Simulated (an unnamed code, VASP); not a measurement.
Two plane-wave programs on Te2MoH

The input INCAR:

```
SYSTEM = Te2MoH
  PREC = Accurate
  ENCUT = 400
  EDIFF = 1E-6
  ISMEAR = 0
  SIGMA = 0.05
  LREAL = .FALSE.
  LASPH = .TRUE.
  NELM = 200
  ALGO = Normal
  ISIF = 2
  LWAVE = .FALSE.
  LCHARG = .FALSE.
  ISPIN = 2
  MAGMOM = 0 0 0 1
  LORBIT = 11
  LMAXMIX = 4
  LDIPOL = .TRUE.
  IDIPOL = 3
  DIPOL = 0.5 0.5 0.336
  GGA = PE
  IVDW = 12
  NBANDS = 26
  GGA_COMPAT = .FALSE.
  NELMDL = -8
```

File KPOINTS:

```
Automatic mesh
0
G
  9 9 1
  0 0 0
```

POSCAR

```
Te2MoH
1.0
    3.5045967039      0.0000000000      0.0000000000
   -1.7522983519      3.0350697756      0.0000000000
    0.0000000000      0.0000000000     20.7332153152
Mo Te H
1 2 1
Direct
    0.0000000000      0.0000000000      0.2805453746
    0.3333333333      0.6666666667      0.3681636060
    0.3333333333      0.6666666667      0.1929271432
    0.6666666667      0.8333333333      0.5032126063
```

Input for the unnamed code:

```yaml
crystal:
  lattice:
    - [3.5045967039, 0.0, 0.0]
    - [-1.7522983519, 3.0350697756, 0.0]
    - [0.0, 0.0, 20.7332153152]
  atoms:
    - { symbol: Mo, position: [0.0, 0.0, 0.2805453746] }
    - { symbol: Te, position: [0.3333333333, 0.6666666667, 0.368163606] }
    - { symbol: Te, position: [0.3333333333, 0.6666666667, 0.1929271432] }
    - { symbol: H, position: [0.6666666667, 0.8333333333, 0.5032126063], spin: 1.0 }
basis:
  ecutwfc: 420
kpoints:
  mp_grid: { grid: [9, 9, 1] }
hamiltonian:
  xc: pbe
  pseudopotentials: { kind: paw, paw: { folder: soft_1 } }
  dispersion: d3bj
scf:
  occupations: { method: gaussian, width: 0.05 }
output:
  forces: true
  eigenvalues: true
  populations: true
magnetization:
  spin_polarized: true
efield:
  axis: 3
  dipole_correction: true
  ramp_width: 0.04
```

Alike in both runs: task single point; functional PBE; dispersion D3(BJ); k mesh 9 × 9 × 1; occupations gaussian, width 0.05 eV; collinear spin.

|  | VASP | unnamed code |
| --- | --- | --- |
| version | VASP 6.6.1 | unnamed code |
| potentials or method | VASP PAW PBE potentials, release 64 (Mo_sv, Te, H), cutoff 400 eV | scalar-relativistic, plane waves, PAW |
| valence electrons in the cell | 27 | 47 |

```csv
,VASP,unnamed code,unnamed code less VASP
gap on the k mesh at the Fermi level (eV),1.15,1.15,-0.006
least direct gap on the mesh (eV),1.17,1.17,+0.001
rms of the force components (eV/Å),0.034,0.031,-0.0034
net moment per atom (μB),0.25,0.25,0.000
size of the moment on the site where the two differ most (μB),0.37,0.82,+0.458
```

Site moments also hang on the region over which each program counts them. Atom by atom the forces differ by 0.006 eV/Å (rms over components). VASP's potentials hold 27 valence electrons a cell and the unnamed code's 47, so a difference there can come from the potentials and not from the codes. The unnamed code's warnings: stability check not made.

Spin-orbit coupling is off throughout.

How long it took:

|  | unnamed code | VASP |
| --- | --- | --- |
| wall time | 32 s | not given |
| run on | 1 thread | 1 core |
| processor | Arm Neoverse V2 | Intel Xeon 8259CL |
| launch command | `dft run input.yaml --threads 1 --pin off --max-ram 3072MiB --backend cpu --events-out ev --progress --plain --runs-dir out` | `mpirun -np 1 vasp_std > vasp.out` |

Each run was timed once on a shared host, so it is rough. A time includes anything else that the run computed. The unnamed code was a development build.
